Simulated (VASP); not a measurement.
# Ti4PdS8 in VASP: notebook

Ti4PdS8 is run at these levels: PBEsol; tasks: single point.

All numbers are computed with VASP 6.6.1; they aren't measurements. Logs are shortened: lines on timing, memory, paths and dates and some standing lists are left out, and cuts for length are marked.

## 1. The cell of the first run

The cell holds a slab with vacuum, 13 atoms: a = 6.820 Å, b = 6.820 Å, c = 14.900 Å, α = 90.00°, β = 90.00°, γ = 120.00°.

## 2. Single point, PBEsol

File INCAR:

```
SYSTEM = Ti4PdS8
  ALGO = Normal
  EDIFF = 1E-6
  ENCUT = 400
  GGA = PS
  GGA_COMPAT = .FALSE.
  ISIF = 2
  ISMEAR = 0
  LASPH = .TRUE.
  LCHARG = .FALSE.
  LREAL = .FALSE.
  LWAVE = .FALSE.
  NBANDS = 65
  NELM = 120
  NELMDL = -8
  PREC = Accurate
  SIGMA = 0.15
```

File KPOINTS:

```
k-points
0
G
  4 4 1
  0 0 0
```

File POSCAR:

```
Ti4PdS8
1.0
    6.8200000000      0.0000000000      0.0000000000
   -3.4100000000      5.9062930000      0.0000000000
    0.0000000000      0.0000000000     14.9000000000
Ti S Pd
4 8 1
Direct
    0.0074360151      0.0119897104      0.1688031274
    0.0075768131      0.5122454995      0.1688062484
    0.5075805504      0.0121618010      0.1628861913
    0.5076521123      0.5121282643      0.1688092819
    0.3325555779      0.1871510244      0.2659807631
    0.1742216708      0.3454547296      0.0753985645
    0.3325080908      0.6620770107      0.2659897538
    0.1755980821      0.8461364132      0.0748650190
    0.8575784754      0.1871077252      0.2659787206
    0.6735205058      0.3440723865      0.0748648189
    0.8408892592      0.6787904570      0.2620766748
    0.6735364074      0.8461504296      0.0748660860
    0.5075552397      0.0121220486      0.3357754503
```

Potentials or basis: VASP PAW PBE potentials, release 64 (Ti_sv, S, Pd).

Launch:

```console
cat potpaw_PBE.64/Ti_sv/POTCAR potpaw_PBE.64/S/POTCAR potpaw_PBE.64/Pd/POTCAR > POTCAR
mpirun -np 1 vasp_std > vasp.out
```

OUTCAR:

```text
SYSTEM = Ti4PdS8
   EDIFF = 1E-6
   ENCUT = 400
   GGA = PS
   ISIF = 2
   ISMEAR = 0
   LASPH = .TRUE.
   LREAL = .FALSE.
   NELM = 120
   NELMDL = -8
   PREC = Accurate

 ion  position               nearest neighbor table
   1  0.007  0.012  0.169-   9 2.41   5 2.41  11 2.41   6 2.41  12 2.42   8 2.42
   2  0.008  0.512  0.169-   7 2.41   9 2.41  11 2.41   6 2.41   8 2.42  10 2.42
   3  0.508  0.012  0.163-  10 2.36  12 2.36   8 2.36   9 2.58   5 2.58   7 2.58  13 2.58
   4  0.508  0.512  0.169-   5 2.41   7 2.41  11 2.41   6 2.41  10 2.42  12 2.42
   5  0.333  0.187  0.266-  13 2.31   4 2.41   1 2.41   3 2.58
   6  0.174  0.345  0.075-   2 2.41   4 2.41   1 2.41
   7  0.333  0.662  0.266-  13 2.31   2 2.41   4 2.41   3 2.58
   8  0.176  0.846  0.075-   3 2.36   2 2.42   1 2.42
   9  0.858  0.187  0.266-  13 2.31   1 2.41   2 2.41   3 2.58
  10  0.674  0.344  0.075-   3 2.36   4 2.42   2 2.42
  11  0.841  0.679  0.262-   1 2.41   4 2.41   2 2.41
  12  0.674  0.846  0.075-   3 2.36   1 2.42   4 2.42
  13  0.508  0.012  0.336-   9 2.31   5 2.31   7 2.31   3 2.58

  LATTYP: Found a hexagonal cell.
 ALAT       =     6.8200000000
 C/A-ratio  =     2.1847507331

  Lattice vectors:

 A1 = (   6.8200000000,   0.0000000000,   0.0000000000)
 A2 = (  -3.4100000000,   5.9062930000,   0.0000000000)
 A3 = (   0.0000000000,   0.0000000000,  14.9000000000)

Analysis of symmetry for initial positions (statically):
=====================================================================
 Subroutine PRICEL returns:
 Original cell was already a primitive cell.

 Routine SETGRP: Setting up the symmetry group for a
 hexagonal supercell.

 Subroutine GETGRP returns: Found  1 space group operations
 (whereof  1 operations were pure point group operations)
 out of a pool of 24 trial point group operations.

The static configuration has the point symmetry C_1 .

Analysis of symmetry for dynamics (positions and initial velocities):
=====================================================================
 Subroutine PRICEL returns:
 Original cell was already a primitive cell.

 Routine SETGRP: Setting up the symmetry group for a
 hexagonal supercell.

 Subroutine GETGRP returns: Found  1 space group operations
 (whereof  1 operations were pure point group operations)
 out of a pool of 24 trial point group operations.

The dynamic configuration has the point symmetry C_1 .

 Subroutine INISYM returns: Found  1 space group operations
 (whereof  1 operations are pure point group operations),
 and found     1 'primitive' translations

----------------------------------------------------------------------------------------

                                     Primitive cell

  volume of cell :     600.1857

  direct lattice vectors                    reciprocal lattice vectors
     6.820000000  0.000000000  0.000000000     0.146627566  0.084655468  0.000000000
    -3.410000000  5.906293000  0.000000000     0.000000000  0.169310937  0.000000000
     0.000000000  0.000000000 14.900000000     0.000000000  0.000000000  0.067114094

  length of vectors
     6.820000000  6.819999780 14.900000000     0.169310931  0.169310937  0.067114094

  position of ions in fractional coordinates (direct lattice)
     0.007436015  0.011989710  0.168803127
     0.007576813  0.512245499  0.168806248
     0.507580550  0.012161801  0.162886191
     0.507652112  0.512128264  0.168809282
     0.332555578  0.187151024  0.265980763
     0.174221671  0.345454730  0.075398564
     0.332508091  0.662077011  0.265989754
     0.175598082  0.846136413  0.074865019
     0.857578475  0.187107725  0.265978721
     0.673520506  0.344072387  0.074864819
     0.840889259  0.678790457  0.262076675
     0.673536407  0.846150430  0.074866086
     0.507555240  0.012122049  0.335775450

  ion indices of the primitive-cell ions
   primitive index   ion index
                 1           1
                 2           2
                 3           3
                 4           4
                 5           5
                 6           6
                 7           7
                 8           8
                 9           9
                10          10
                11          11
                12          12
                13          13

----------------------------------------------------------------------------------------

 KPOINTS: k-points

Automatic generation of k-mesh.
 Grid dimensions read from file:
 generate k-points for:    4    4    1

 Generating k-lattice:

  Cartesian coordinates                     Fractional coordinates (reciprocal lattice)
     0.036656891  0.021163867  0.000000000     0.250000000  0.000000000  0.000000000
     0.000000000  0.042327734  0.000000000     0.000000000  0.250000000  0.000000000
     0.000000000  0.000000000  0.067114094     0.000000000  0.000000000  1.000000000

  Length of vectors
     0.042327733  0.042327734  0.067114094

  Shift w.r.t. Gamma in fractional coordinates (k-lattice)
     0.000000000  0.000000000  0.000000000

 Subroutine IBZKPT returns following result:
 ===========================================

 Found     10 irreducible k-points:

 Following reciprocal coordinates:
            Coordinates               Weight
  0.000000  0.000000  0.000000      1.000000
  0.250000 -0.000000  0.000000      2.000000
  0.000000  0.250000  0.000000      2.000000
 -0.250000  0.250000  0.000000      2.000000
  0.500000 -0.000000  0.000000      1.000000
  0.000000  0.500000  0.000000      1.000000
  0.500000  0.500000  0.000000      1.000000
  0.250000  0.250000  0.000000      2.000000
 -0.250000  0.500000  0.000000      2.000000
  0.500000  0.250000  0.000000      2.000000
   k-points           NKPTS =     10   k-points in BZ     NKDIM =     10   number of bands    NBANDS=     65
   number of dos      NEDOS =    301   number of ions     NIONS =     13
   total plane-waves  NPLWV = 225792
   dimension x,y,z NGX =    48 NGY =   48 NGZ =   98
   dimension x,y,z NGXF=    96 NGYF=   96 NGZF=  196
   ions per type =               4   8   1
   NGX,Y,Z   is equivalent  to a cutoff of  11.70, 11.70, 10.93 a.u.
   NGXF,Y,Z  is equivalent  to a cutoff of  23.40, 23.40, 21.87 a.u.
 SYSTEM =  Ti4PdS8
   PREC   = accura    normal or accurate (medium, high low for compatibility)
   ISTART =      0    job   : 0-new  1-cont  2-samecut
   ICHARG =      2    charge: 1-file 2-atom 10-const
   ISPIN  =      1    spin polarized calculation?
   LNONCOLLINEAR =      F non collinear calculations
   LSORBIT =      F    spin-orbit coupling
   LASPH  =      T    aspherical Exc in radial PAW
   ENCUT  =  400.0 eV  29.40 Ry    5.42 a.u.  11.12 11.12 24.30*2*pi/ulx,y,z
   NELM   =    120;   NELMIN=  2; NELMDL= -8     # of ELM steps
   EDIFF  = 0.1E-05   stopping-criterion for ELM
   LREAL  =      F    real-space projection
[... 7 lines left out ...]
   TEBEG  =    0.0;   TEEND  =   0.0 temperature during run
   PSTRESS=    0.0 pullay stress
   NELECT =     106.0000    total number of electrons
   NUPDOWN=      -1.0000    fix difference up-down
   EMIN   =  10.00;   EMAX   =-10.00  energy-range for DOS
   EFERMI =   0.00;   METHOD = LEGACY
   ISMEAR =     0;   SIGMA  =   0.15  broadening in eV -4-tet -1-fermi 0-gaus
   EFERMI_NEDOS =   21; number of points for ismear=-14 and -15
   IALGO  =     38    algorithm
   IMIX   =      4    mixing-type and parameters
     AMIX     =   0.40;   BMIX     =  1.00
     AMIX_MAG =   1.60;   BMIX_MAG =  1.00
  volume/ion in A,a.u.               =      46.17       311.56
  Fermi-wavevector in a.u.,A,eV,Ry     =   0.918505  1.735723 11.478577  0.843652
  Thomas-Fermi vector in A             =   2.043594
   LORBIT       =      0    0 simple, 1 ext, 2 COOP (PROOUT), +10 PAW based schemes
   GGA     = PS    functional components
   LHFCALC =     F    Hartree Fock is set to
   AEXX    =    0.0000 exact exchange contribution
   IVDW    =     0    specifies the selected vdW correction
   LEPSILON=     F    determine dielectric tensor
   LRPA    =     F    only Hartree local field effects (RPA)
 non-spin polarized calculation
 Gauss-broadening in eV      SIGMA  =   0.15
  energy-cutoff  :      400.00
  volume of cell :      600.19
 maximum number of plane-waves:     10919
 NGX is ok and might be reduce to    48
   NGX = 23   NGY = 23   NGZ = 49

 number of electron     105.9999985 magnetization

 Free energy of the ion-electron system (eV)
  ---------------------------------------------------
  ext. energy  EPLUGINS =         0.00000000
  ---------------------------------------------------
  free energy    TOTEN  =       -89.43504585 eV

  energy without entropy =      -89.40236071  energy(sigma->0) =      -89.41870328

 E-fermi :  -0.6745     XC(G=0):  -4.8718

 val. band max:       -0.6930242581   @ k =   0.0000   0.0000   0.0000
 cond. band min:      -0.5959399396   @ k =   0.0000   0.0000   0.0000
 fundamental gap:      0.0970843185
 Fermi energy:        -0.6744627113

 k-point     1 :       0.0000    0.0000    0.0000
  band No.  band energies     occupation
      1     -58.1381      2.00000
      2     -58.0209      2.00000
      3     -58.0113      2.00000
      4     -58.0113      2.00000
      5     -34.5438      2.00000
      6     -34.5438      2.00000
[... 57 lines left out ...]
     64       1.1667      0.00000
     65       1.1667      0.00000

 k-point     2 :       0.2500   -0.0000    0.0000
  band No.  band energies     occupation
      1     -58.1380      2.00000
      2     -58.0197      2.00000
      3     -58.0126      2.00000
      4     -58.0114      2.00000
      5     -34.5387      2.00000
      6     -34.5322      2.00000
[... 533 lines left out ...]
     64       1.0838      0.00000
     65       1.1423      0.00000

 k-point    10 :       0.5000    0.2500    0.0000
  band No.  band energies     occupation
      1     -58.1380      2.00000
      2     -58.0178      2.00000
      3     -58.0146      2.00000
      4     -58.0114      2.00000
      5     -34.5299      2.00000
      6     -34.5223      2.00000
[... 57 lines left out ...]
     64       1.0838      0.00000
     65       1.1424      0.00000

------------------------ aborting loop because EDIFF is reached ----------------------------------------

  FORCE on cell =-STRESS in cart. coord.  units (eV):
  Direction    XX          YY          ZZ          XY          YZ          ZX
  --------------------------------------------------------------------------------------
  -------------------------------------------------------------------------------------
  Total       -1.2575114     -1.2570899     -0.1564309     -0.0005837     -0.0011561     -0.0004655
  in kB       -3.3568882     -3.3557630     -0.4175876     -0.0015583     -0.0030862     -0.0012426
  external PRESSURE =      -2.3767463 kB  Pullay stress =       0.0000000 kB

 VOLUME and BASIS-vectors are now :
 -----------------------------------------------------------------------------
  energy-cutoff  :      400.00
  volume of cell :      600.19
      direct lattice vectors                 reciprocal lattice vectors
     6.820000000  0.000000000  0.000000000     0.146627566  0.084655468  0.000000000
    -3.410000000  5.906293000  0.000000000     0.000000000  0.169310937  0.000000000
     0.000000000  0.000000000 14.900000000     0.000000000  0.000000000  0.067114094

 POSITION                                       TOTAL-FORCE (eV/Angst)
 -----------------------------------------------------------------------------------
      0.00983      0.07081      2.51517        -0.000318     -0.006573     -0.007131
     -1.69508      3.02547      2.51521        -0.006834      0.003020     -0.007266
      3.42023      0.07183      2.42700        -0.000674     -0.000336      0.002524
      1.71583      3.02478      2.51526         0.005445      0.003587     -0.007357
      1.62984      1.10537      3.96311         0.000218      0.000021      0.027273
      0.01019      2.04036      1.12344         0.000286      0.000235     -0.022607
      0.01002      3.91042      3.96325         0.000258      0.000310      0.026857
     -1.68775      4.99753      1.11549        -0.000554     -0.000716     -0.022114
      5.21065      1.10511      3.96308        -0.000097      0.000261      0.027091
      3.42012      2.03219      1.11549         0.000404      0.001724     -0.022112
      3.42019      4.00914      3.90494         0.000337     -0.000187      0.021632
      1.70815      4.99761      1.11550         0.001187     -0.000798     -0.022144
      3.42019      0.07160      5.00305         0.000340     -0.000548      0.005354
 -----------------------------------------------------------------------------------
    total drift:                               -0.001302      0.000804      0.000650

  FREE ENERGIE OF THE ION-ELECTRON SYSTEM (eV)
  ---------------------------------------------------
  free  energy   TOTEN  =       -89.4350458492 eV

  energy  without entropy=      -89.4023607139  energy(sigma->0) =      -89.41870328
```

Run time: 18 min. Hardware: 1 thread of Oxide Virtual Turin-like, shared host; peak memory 0.56 GiB.

Results:

```yaml
Free_energy: -89.4350 eV
Largest_force: 0.027 eV/Å
Band_gap_on_the_k_mesh: 0.10 eV
```

Forces in eV/Å, atoms in the order of the input:
```
Ti   0.000 -0.007 -0.007
Ti  -0.007  0.003 -0.007
Ti  -0.001  0.000  0.003
Ti   0.005  0.004 -0.007
S    0.000  0.000  0.027
S    0.000  0.000 -0.023
S    0.000  0.000  0.027
S   -0.001 -0.001 -0.022
S    0.000  0.000  0.027
S    0.000  0.002 -0.022
S    0.000  0.000  0.022
S    0.001 -0.001 -0.022
Pd   0.000 -0.001  0.005
```

Caveat: there is no dipole correction, which matters where the two faces differ; the PAW data sets were made with another functional, which shifts forces and pressure a little.

## 3. Single point, PBEsol

File INCAR:

```
PREC = Accurate
ENCUT = 400
EDIFF = 1E-6
ISMEAR = 0
SIGMA = 0.15
LREAL = F
LASPH = T
NELM = 120
ALGO = Normal
ISIF = 2
LWAVE = F
LCHARG = F
GGA = PS
NBANDS = 65
GGA_COMPAT = F
NELMDL = -8
```

File KPOINTS:

```
Automatic mesh
0
Gamma
  4 4 1
```

File POSCAR:

```
Ti4PdS8
1.0
    6.8200000000      0.0000000000      0.0000000000
   -3.4100000000      5.9062930000      0.0000000000
    0.0000000000      0.0000000000     14.9000000000
Ti S Pd
4 8 1
Direct
    0.0074360793      0.0119897540      0.1688031544
    0.0075768546      0.5122454981      0.1688062416
    0.5075805937      0.0121617739      0.1628861745
    0.5076521440      0.5121283350      0.1688092617
    0.3325555890      0.1871510607      0.2659807383
    0.1742216589      0.3454547548      0.0753985906
    0.3325081692      0.6620770422      0.2659897315
    0.1755981547      0.8461364853      0.0748650336
    0.8575784920      0.1871077171      0.2659787248
    0.6735204763      0.3440723310      0.0748648322
    0.8408891893      0.6787904020      0.2620766443
    0.6735363281      0.8461503688      0.0748661074
    0.5075552744      0.0121219858      0.3357754362
```

Potentials or basis: VASP PAW PBE potentials, release 64 (Ti_sv, S, Pd).

Launch:

```console
cat potpaw_PBE.64/Ti_sv/POTCAR potpaw_PBE.64/S/POTCAR potpaw_PBE.64/Pd/POTCAR > POTCAR
mpirun -np 1 vasp_std > vasp.out
```

It took 19 min on 1 thread of Oxide Virtual Turin-like, shared host; peak memory 0.56 GiB.

It converged, with:

```
Free energy            : -89.4350 eV
Largest force          : 0.027 eV/Å
Band gap on the k mesh : 0.10 eV
```

Forces in eV/Å, atoms in the order of the input:
```
Ti   0.000 -0.007 -0.007
Ti  -0.007  0.003 -0.007
Ti  -0.001  0.000  0.003
Ti   0.005  0.004 -0.007
S    0.000  0.000  0.027
S    0.000  0.000 -0.023
S    0.000  0.000  0.027
S   -0.001 -0.001 -0.022
S    0.000  0.000  0.027
S    0.000  0.002 -0.022
S    0.000  0.000  0.022
S    0.001 -0.001 -0.022
Pd   0.000 -0.001  0.005
```

Levels at points of the mesh, in eV from the valence-band top:
| k point | band 49 | band 50 | band 51 | band 52 | band 53 | band 54 | band 55 | band 56 | band 57 | band 58 |
| --- | --- | --- | --- | --- | --- | --- | --- | --- | --- | --- |
| (0.00, 0.00, 0.00) | -1.53 | -1.02 | -1.02 | 0.00 | 0.00 | 0.10 | 0.32 | 0.32 | 0.54 | 0.54 |
| (0.50, 0.00, 0.00) | -1.55 | -1.07 | -1.00 | -0.70 | -0.47 | 0.32 | 0.43 | 0.98 | 1.02 | 1.25 |
| (0.00, 0.50, 0.00) | -1.55 | -1.07 | -1.00 | -0.71 | -0.47 | 0.32 | 0.43 | 0.98 | 1.02 | 1.25 |
| (0.50, 0.50, 0.00) | -1.55 | -1.07 | -1.00 | -0.70 | -0.47 | 0.32 | 0.43 | 0.98 | 1.02 | 1.25 |

Caveat: there is no dipole correction, which matters where the two faces differ; the PAW data sets were made with another functional, which shifts forces and pressure a little.

(Part 1 of 2 ends here.)
